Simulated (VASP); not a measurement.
# MgO (Pm) in VASP: notebook

Runs on MgO. Level: r2SCAN. Tasks: single point.

Program: VASP 6.6.1. These are calculated values, not measurements. Logs are shortened: lines on timing, memory, paths and dates and some standing lists are left out, and cuts for length are marked.

### 1 The cell of the first run

Symmetry: Pm, No. 6, monoclinic system. The conventional cell has a = 2.938 Å, b = 2.680 Å, c = 2.938 Å, α = 90.00°, β = 120.00°, γ = 90.00°. Mg (site symmetry m) has 6 O at 2.11 to 2.24 Å and 2 Mg at 2.68 Å within 2.8 Å. Within 2.8 Å of O (site symmetry m) lie 6 Mg at 2.11 to 2.24 Å and 2 O at 2.68 Å.

### 2 Single point, r2SCAN (all Mg atoms moved -0.100 Å, as atom 1 along Cartesian [1 -1 0])

Input file POSCAR:

```
MgO
1.0
    2.9380209034      0.0000000000      0.0000000000
   -1.4690104517      2.5444007392      0.0000000000
    0.0000000000      0.0000000000      2.6796800000
Mg O
1 1
Direct
   -0.0101721023      0.0277907002      0.0000000000
    0.3333333333      0.6666666667      0.5000000000
```

Input file INCAR.step1:

```
  PREC = Accurate
  ENCUT = 920
  ISMEAR = 0
  SIGMA = 0.05
  LREAL = False
  LASPH = True
  NELM = 120
  NBANDS = 15
  GGA = PE
  ALGO = Normal
  EDIFF = 1E-5
  LWAVE = True
  LCHARG = False
  GGA_COMPAT = False
```

Input file INCAR.step2:

```
  PREC = Accurate
  ENCUT = 920
  EDIFF = 1E-6
  ISMEAR = 0
  SIGMA = 0.05
  LREAL = False
  LASPH = True
  NELM = 120
  ALGO = Normal
  ISIF = 2
  LWAVE = False
  LCHARG = False
  METAGGA = R2SCAN
  LMIXTAU = True
  NBANDS = 15
  ISTART = 1
  GGA_COMPAT = False
```

Input file KPOINTS:

```
Automatic mesh
0
Gamma
  9 9 8
```

Potentials or basis: VASP PAW PBE potentials, release 64 (Mg_sv, O).

Run with:

```console
> cat potpaw_PBE.64/Mg_sv/POTCAR potpaw_PBE.64/O/POTCAR > POTCAR
> cp INCAR.step1 INCAR
> mpirun -np 1 vasp_std > vasp.out
> cp INCAR.step2 INCAR
> mpirun -np 1 vasp_std > vasp.out
```

OUTCAR:

```text
PREC = Accurate
   ENCUT = 920
   EDIFF = 1E-6
   ISMEAR = 0
   LREAL = False
   LASPH = True
   NELM = 120
   ISIF = 2
   METAGGA = R2SCAN
   ISTART = 1

 ion  position               nearest neighbor table
   1  0.990  0.028  0.000-   2 2.11   2 2.11
   2  0.333  0.667  0.500-   1 2.11   1 2.11

  LATTYP: Found a hexagonal cell.
 ALAT       =     2.9380209034
 C/A-ratio  =     0.9120697531

  Lattice vectors:

 A1 = (   2.9380209034,   0.0000000000,   0.0000000000)
 A2 = (  -1.4690104517,   2.5444007392,   0.0000000000)
 A3 = (   0.0000000000,   0.0000000000,   2.6796800000)

Analysis of symmetry for initial positions (statically):
=====================================================================
 Subroutine PRICEL returns:
 Original cell was already a primitive cell.

 Routine SETGRP: Setting up the symmetry group for a
 hexagonal supercell.

 Subroutine GETGRP returns: Found  2 space group operations
 (whereof  2 operations were pure point group operations)
 out of a pool of 24 trial point group operations.

The static configuration has the point symmetry C_1h.

Analysis of symmetry for dynamics (positions and initial velocities):
=====================================================================
 Subroutine PRICEL returns:
 Original cell was already a primitive cell.

 Routine SETGRP: Setting up the symmetry group for a
 hexagonal supercell.

 Subroutine GETGRP returns: Found  2 space group operations
 (whereof  2 operations were pure point group operations)
 out of a pool of 24 trial point group operations.

The dynamic configuration has the point symmetry C_1h.

 Subroutine INISYM returns: Found  2 space group operations
 (whereof  2 operations are pure point group operations),
 and found     1 'primitive' translations

----------------------------------------------------------------------------------------

                                     Primitive cell

  volume of cell :      20.0320

  direct lattice vectors                    reciprocal lattice vectors
     2.938020903  0.000000000  0.000000000     0.340365175  0.196509926  0.000000000
    -1.469010452  2.544400739  0.000000000     0.000000000  0.393019851  0.000000000
     0.000000000  0.000000000  2.679680000     0.000000000  0.000000000  0.373178887

  length of vectors
     2.938020903  2.938020903  2.679680000     0.393019851  0.393019851  0.373178887

  position of ions in fractional coordinates (direct lattice)
     0.989827898  0.027790700  0.000000000
     0.333333333  0.666666667  0.500000000

  ion indices of the primitive-cell ions
   primitive index   ion index
                 1           1
                 2           2

----------------------------------------------------------------------------------------

 KPOINTS: Automatic mesh

Automatic generation of k-mesh.
 Grid dimensions read from file:
 generate k-points for:    9    9    8

 Generating k-lattice:

  Cartesian coordinates                     Fractional coordinates (reciprocal lattice)
     0.037818353  0.021834436  0.000000000     0.111111111 -0.000000000  0.000000000
     0.000000000  0.043668872  0.000000000     0.000000000  0.111111111  0.000000000
     0.000000000  0.000000000  0.046647361     0.000000000  0.000000000  0.125000000

  Length of vectors
     0.043668872  0.043668872  0.046647361

  Shift w.r.t. Gamma in fractional coordinates (k-lattice)
     0.000000000  0.000000000  0.000000000

 Subroutine IBZKPT returns following result:
 ===========================================

 Found    205 irreducible k-points:

 Following reciprocal coordinates:
            Coordinates               Weight
  0.000000  0.000000  0.000000      1.000000
  0.111111 -0.000000  0.000000      2.000000
  0.000000  0.111111  0.000000      2.000000
 -0.111111  0.111111  0.000000      2.000000
  0.222222 -0.000000  0.000000      2.000000
  0.000000  0.222222  0.000000      2.000000
[... 16 lines left out ...]
  0.333333  0.111111  0.000000      2.000000
 -0.111111  0.444444  0.000000      2.000000
 [... further k-points ...]
   k-points           NKPTS =    205   k-points in BZ     NKDIM =    205   number of bands    NBANDS=     15
   number of dos      NEDOS =    301   number of ions     NIONS =      2
   total plane-waves  NPLWV =  25200
   dimension x,y,z NGX =    30 NGY =   30 NGZ =   28
   dimension x,y,z NGXF=    60 NGYF=   60 NGZF=   56
   ions per type =               1   1
   NGX,Y,Z   is equivalent  to a cutoff of  16.98, 16.98, 17.37 a.u.
   NGXF,Y,Z  is equivalent  to a cutoff of  33.95, 33.95, 34.74 a.u.
 SYSTEM =  unknown system
   PREC   = accura    normal or accurate (medium, high low for compatibility)
   ISTART =      1    job   : 0-new  1-cont  2-samecut
   ICHARG =      0    charge: 1-file 2-atom 10-const
   ISPIN  =      1    spin polarized calculation?
   LNONCOLLINEAR =      F non collinear calculations
   LSORBIT =      F    spin-orbit coupling
   LASPH  =      T    aspherical Exc in radial PAW
   ENCUT  =  920.0 eV  67.62 Ry    8.22 a.u.   7.27  7.27  6.63*2*pi/ulx,y,z
   NELM   =    120;   NELMIN=  2; NELMDL=  0     # of ELM steps
   EDIFF  = 0.1E-05   stopping-criterion for ELM
   LREAL  =      F    real-space projection
   EDIFFG = 0.1E-04   stopping-criterion for IOM
   NSW    =      0    number of steps for IOM
   IBRION =     -1    ionic relax: 0-MD 1-quasi-New 2-CG
   NFREE  =      0    steps in history (QN), initial steepest desc. (CG)
   ISIF   =      2    stress and relaxation
   ISYM   =      2    0-nonsym 1-usesym 2-fastsym
   POTIM  = 0.5000    time-step for ionic-motion
   TEBEG  =    0.0;   TEEND  =   0.0 temperature during run
   PSTRESS=    0.0 pullay stress
   NELECT =      16.0000    total number of electrons
   NUPDOWN=      -1.0000    fix difference up-down
   EMIN   =  10.00;   EMAX   =-10.00  energy-range for DOS
   EFERMI =   0.00;   METHOD = LEGACY
   ISMEAR =     0;   SIGMA  =   0.05  broadening in eV -4-tet -1-fermi 0-gaus
   EFERMI_NEDOS =   21; number of points for ismear=-14 and -15
   IALGO  =     38    algorithm
   IMIX   =      4    mixing-type and parameters
     AMIX     =   0.40;   BMIX     =  1.00
     AMIX_MAG =   1.60;   BMIX_MAG =  1.00
  volume/ion in A,a.u.               =      10.02        67.59
  Fermi-wavevector in a.u.,A,eV,Ry     =   1.518939  2.870379 31.391038  2.307176
  Thomas-Fermi vector in A             =   2.627992
   LORBIT       =      0    0 simple, 1 ext, 2 COOP (PROOUT), +10 PAW based schemes
   METAGGA = R2SCAN    functional components
   LHFCALC =     F    Hartree Fock is set to
   AEXX    =    0.0000 exact exchange contribution
   IVDW    =     0    specifies the selected vdW correction
   LEPSILON=     F    determine dielectric tensor
   LRPA    =     F    only Hartree local field effects (RPA)
 non-spin polarized calculation
 Gauss-broadening in eV      SIGMA  =   0.05
  energy-cutoff  :      920.00
  volume of cell :       20.03
 maximum number of plane-waves:      1310
 NGX is ok and might be reduce to    30

 number of electron      16.0000001 magnetization

 Free energy of the ion-electron system (eV)
  ---------------------------------------------------
  ext. energy  EPLUGINS =         0.00000000
  ---------------------------------------------------
  free energy    TOTEN  =       -15.38848608 eV

  energy without entropy =      -15.38848608  energy(sigma->0) =      -15.38848608

 E-fermi :   3.1676     XC(G=0): -11.6310

 val. band max:        2.7089317735   @ k =   0.0000   0.0000   0.5000
 cond. band min:       6.4841344255   @ k =   0.0000   0.0000   0.0000
 fundamental gap:      3.7752026519
 Fermi energy:         3.1675764844

 k-point     1 :       0.0000    0.0000    0.0000
  band No.  band energies     occupation
      1     -73.4011      2.00000
      2     -38.5227      2.00000
      3     -38.4834      2.00000
      4     -38.4401      2.00000
      5     -15.6936      2.00000
      6       2.0069      2.00000
      7       2.1354      2.00000
      8       2.2781      2.00000
      9       6.4841      0.00000
     10      15.5964      0.00000
     11      19.1724      0.00000
     12      19.5195      0.00000
     13      23.8101      0.00000
     14      24.9921      0.00000
     15      26.3776      0.00000

 k-point     2 :       0.1111   -0.0000    0.0000
  band No.  band energies     occupation
      1     -73.4004      2.00000
      2     -38.5268      2.00000
      3     -38.4893      2.00000
      4     -38.4391      2.00000
      5     -15.5864      2.00000
      6       1.2997      2.00000
      7       2.0022      2.00000
      8       2.3164      2.00000
      9       7.1999      0.00000
     10      15.6254      0.00000
     11      18.0966      0.00000
     12      19.8290      0.00000
     13      24.7450      0.00000
     14      25.1215      0.00000
     15      26.7832      0.00000

 k-point     3 :       0.0000    0.1111    0.0000
  band No.  band energies     occupation
      1     -73.4004      2.00000
      2     -38.5256      2.00000
      3     -38.4906      2.00000
      4     -38.4391      2.00000
      5     -15.5859      2.00000
      6       1.2825      2.00000
      7       2.0253      2.00000
      8       2.3154      2.00000
      9       7.1882      0.00000
     10      15.6318      0.00000
     11      18.0714      0.00000
     12      19.8425      0.00000
     13      24.7597      0.00000
     14      25.2708      0.00000
     15      26.6701      0.00000
[... 343 lines left out ...]
 k-point    23 :       0.3333    0.1111    0.0000
  band No.  band energies     occupation
      1     -73.3954      2.00000
      2     -38.5610      2.00000
      3     -38.5232      2.00000
      4     -38.4325      2.00000
      5     -14.7669      2.00000
      6      -1.7236      2.00000
      7       1.0522      2.00000
      8       2.5906      2.00000
      9      10.3077      0.00000
     10      14.0593      0.00000
     11      17.2844      0.00000
     12      21.9630      0.00000
     13      23.1201      0.00000
     14      25.5054      0.00000
     15      27.6449      0.00000

 k-point    24 :      -0.1111    0.4444    0.0000
  band No.  band energies     occupation
      1     -73.3954      2.00000
      2     -38.5617      2.00000
      3     -38.5223      2.00000
      4     -38.4325      2.00000
      5     -14.7675      2.00000
      6      -1.7200      2.00000
      7       1.0454      2.00000
      8       2.5918      2.00000
      9      10.2762      0.00000
     10      14.2205      0.00000
     11      17.2752      0.00000
     12      21.4761      0.00000
     13      23.1261      0.00000
     14      25.8797      0.00000
     15      27.5847      0.00000

 [... further k-points ...]

------------------------ aborting loop because EDIFF is reached ----------------------------------------

  FORCE on cell =-STRESS in cart. coord.  units (eV):
  Direction    XX          YY          ZZ          XY          YZ          ZX
  --------------------------------------------------------------------------------------
  -------------------------------------------------------------------------------------
  Total       -0.4803321     -0.5112745     -0.5825945     -0.0444109      0.0000000      0.0000000
  in kB      -38.4174764    -40.8922844    -46.5965376     -3.5520301      0.0000000      0.0000000
  external PRESSURE =     -41.9687662 kB  Pullay stress =       0.0000000 kB

 VOLUME and BASIS-vectors are now :
 -----------------------------------------------------------------------------
  energy-cutoff  :      920.00
  volume of cell :       20.03
      direct lattice vectors                 reciprocal lattice vectors
     2.938020903  0.000000000  0.000000000     0.340365175  0.196509926  0.000000000
    -1.469010452  2.544400739  0.000000000     0.000000000  0.393019851  0.000000000
     0.000000000  0.000000000  2.679680000     0.000000000  0.000000000  0.373178887

 POSITION                                       TOTAL-FORCE (eV/Angst)
 -----------------------------------------------------------------------------------
      2.86731      0.07071      0.00000         0.186666     -0.250217      0.000000
     -0.00000      1.69627      1.33984        -0.186666      0.250217      0.000000
 -----------------------------------------------------------------------------------
    total drift:                                0.007745     -0.007242     -0.000000

  FREE ENERGIE OF THE ION-ELECTRON SYSTEM (eV)
  ---------------------------------------------------
  free  energy   TOTEN  =       -15.3884860830 eV

  energy  without entropy=      -15.3884860830  energy(sigma->0) =      -15.38848608
```

It took 7.1 min on 1 thread of Intel Xeon Platinum 8259CL at 2.50GHz (Skylake/Cascade Lake), shared host; peak memory 0.27 GiB.

What came out:

```
Free energy            : -15.3885 eV
Pressure               : -4.2 GPa
Largest force          : 0.312 eV/Å
Band gap on the k mesh : 3.78 eV (least direct gap 4.21 eV)
```

Forces on the atoms (eV/Å):
```
Mg   0.187 -0.250  0.000
O   -0.187  0.250  0.000
```

Levels at points of the mesh, in eV from the valence-band top:
| k point | band 6 | band 7 | band 8 | band 9 | band 10 | band 11 |
| --- | --- | --- | --- | --- | --- | --- |
| (0.00, 0.00, 0.00) | -0.70 | -0.57 | -0.43 | 3.78 | 12.89 | 16.46 |
| (0.00, 0.00, 0.50) | -5.35 | -0.25 | 0.00 | 9.19 | 9.89 | 18.57 |

Caveat: the cell differs from its parent crystal (all Mg atoms moved -0.100 Å, as atom 1 along Cartesian [1 -1 0]); the cell stands under tension; the PAW data sets were made with another functional, which shifts forces and pressure a little. A k mesh can miss the band edges.

### 3 Single point, r2SCAN (all Mg atoms moved +0.050 Å, as atom 1 along Cartesian [1 -1 0])

Changes to POSCAR since step 2:

```diff
@@ -8,3 +8,3 @@
 Direct
-   -0.0101721023      0.0277907002      0.0000000000
+    0.0050860511     -0.0138953501      0.0000000000
     0.3333333333      0.6666666667      0.5000000000
```

Input file INCAR.step1:

```
SYSTEM = MgO
PREC = Accurate
ENCUT = 920
ISMEAR = 0
SIGMA = 0.05
LREAL = .False.
LASPH = .True.
NELM = 120
NBANDS = 15
GGA = PE
ALGO = Normal
EDIFF = 1E-5
LWAVE = .True.
LCHARG = .False.
GGA_COMPAT = .False.
```

Input file INCAR.step2:

```
SYSTEM = MgO
PREC = Accurate
ENCUT = 920
EDIFF = 1E-6
ISMEAR = 0
SIGMA = 0.05
LREAL = .False.
LASPH = .True.
NELM = 120
ALGO = Normal
ISIF = 2
LWAVE = .False.
LCHARG = .False.
METAGGA = R2SCAN
LMIXTAU = .True.
NBANDS = 15
ISTART = 1
GGA_COMPAT = .False.
```

Input file KPOINTS:

```
Automatic mesh
0
Gamma
  9 9 8
  0 0 0
```

Potentials or basis: VASP PAW PBE potentials, release 64 (Mg_sv, O).

Run with:

```console
> cat potpaw_PBE.64/Mg_sv/POTCAR potpaw_PBE.64/O/POTCAR > POTCAR
> cp INCAR.step1 INCAR
> mpirun -np 1 vasp_std > vasp.out
> cp INCAR.step2 INCAR
> mpirun -np 1 vasp_std > vasp.out
```

Run time: 7.2 min. Hardware: 1 thread of Intel Xeon Platinum 8259CL at 2.50GHz (Skylake/Cascade Lake), shared host; peak memory 0.27 GiB.

It converged, with:

| Quantity | Value |
| --- | --- |
| Free energy | -15.4003 eV |
| Pressure | -4.7 GPa |
| Largest force | 0.181 eV/Å |
| Band gap on the k mesh | 3.80 eV (least direct gap 4.21 eV) |

Forces in eV/Å, atoms in the order of the input:
```
Mg  -0.136  0.119  0.000
O    0.136 -0.119  0.000
```

Stress tensor (GPa, compression positive):
```
-4.52  0.12  0.00
 0.12 -4.45  0.00
 0.00  0.00 -5.14
```

Levels at points of the mesh, in eV from the valence-band top:
```csv
k point,band 5,band 6,band 7,band 8,band 9,band 10,band 11,band 12
"(0.00, 0.00, 0.00)",-18.38,-0.65,-0.59,-0.40,3.80,12.91,16.57,16.72
"(0.00, 0.00, 0.50)",-17.31,-5.33,-0.16,-0.04,9.21,9.94,18.58,18.70
```

Caveat: the cell differs from its parent crystal (all Mg atoms moved +0.050 Å, as atom 1 along Cartesian [1 -1 0]); the cell stands under tension; the PAW data sets were made with another functional, which shifts forces and pressure a little. A k mesh can miss the band edges.
